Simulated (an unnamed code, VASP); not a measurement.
## BaRe in VASP and in the unnamed code

File INCAR:

```
SYSTEM = BaRe
  ALGO = Normal
  EDIFF = 1E-6
  ENCUT = 560
  GGA = PE
  GGA_COMPAT = .FALSE.
  ISIF = 2
  ISMEAR = 0
  LASPH = .TRUE.
  LCHARG = .TRUE.
  LMAXMIX = 4
  LNONCOLLINEAR = .TRUE.
  LORBIT = 11
  LORBMOM = .TRUE.
  LREAL = .FALSE.
  LSORBIT = .TRUE.
  LVHAR = .TRUE.
  LWAVE = .FALSE.
  MAGMOM = 0 0 0 0 0 0
  NBANDS = 37
  NELM = 200
  PREC = Accurate
  SIGMA = 0.05
```

The input KPOINTS:

```
k-points
0
G
  8 8 8
  0 0 0
```

File POSCAR:

```
BaRe
1.0
    3.7233438108      0.0000000000      0.0000000000
    0.0000000000      3.7233438108      0.0000000000
    0.0000000000      0.0000000000      3.7233438108
Ba Re
1 1
Direct
    0.0000000000      0.0000000000      0.0000000000
    0.5000000000      0.5000000000      0.5000000000
```

Input for the unnamed code:

```yaml
crystal:
  lattice:
    - [3.7233438108, 0.0, 0.0]
    - [0.0, 3.7233438108, 0.0]
    - [0.0, 0.0, 3.7233438108]
  atoms:
    - { symbol: Ba, position: [0.0, 0.0, 0.0] }
    - { symbol: Re, position: [0.5, 0.5, 0.5] }
basis:
  ecutwfc: 420
  ecutrho_ratio: 4
kpoints:
  mp_grid: { grid: [8, 8, 8] }
hamiltonian:
  xc: pbe
scf:
  occupations: { method: gaussian, width: 0.05 }
output:
  forces: true
  stress: true
  eigenvalues: true
  populations: true
  dos: { projected: true, de: 0.02 }
  write_density: true
  write_potential: true
  elf: true
  volumetric_format: npy
magnetization:
  noncollinear: true
  spin_orbit: true
```

Alike in both runs: task single point; functional PBE; k mesh 8 × 8 × 8; occupations gaussian, width 0.05 eV; non-collinear spin, spin-orbit coupling.

|  | VASP | unnamed code |
| --- | --- | --- |
| version | VASP 6.6.1 | unnamed code |
| potentials or method | VASP PAW PBE potentials, release 64 (Ba_sv, Re_sv_GW) | plane waves, PAW |
| plane-wave cutoff (eV) | 560 | 420 |
| valence electrons in the cell | 25 | 25 |

```csv
,VASP,unnamed code,unnamed code less VASP
pressure (GPa),2.4,1.1,-1.31
```

Cost of the runs:

|  | VASP | unnamed code |
| --- | --- | --- |
| wall time | not given | 8.8 s |
| run on | 1 core | 2 threads |
| processor | AMD EPYC 7R13 (Zen 3) | Arm Neoverse V2 |
| launch command | `mpirun -np 1 vasp_ncl > vasp.out` | `dft run input.yaml --threads 2 --pin off --max-ram 2662MiB --backend cpu --events-out ev --progress --plain --runs-dir out` |

Each run was timed once on a host shared with other jobs, which can slow it. A time includes anything else that the run computed. The unnamed code was a development build.
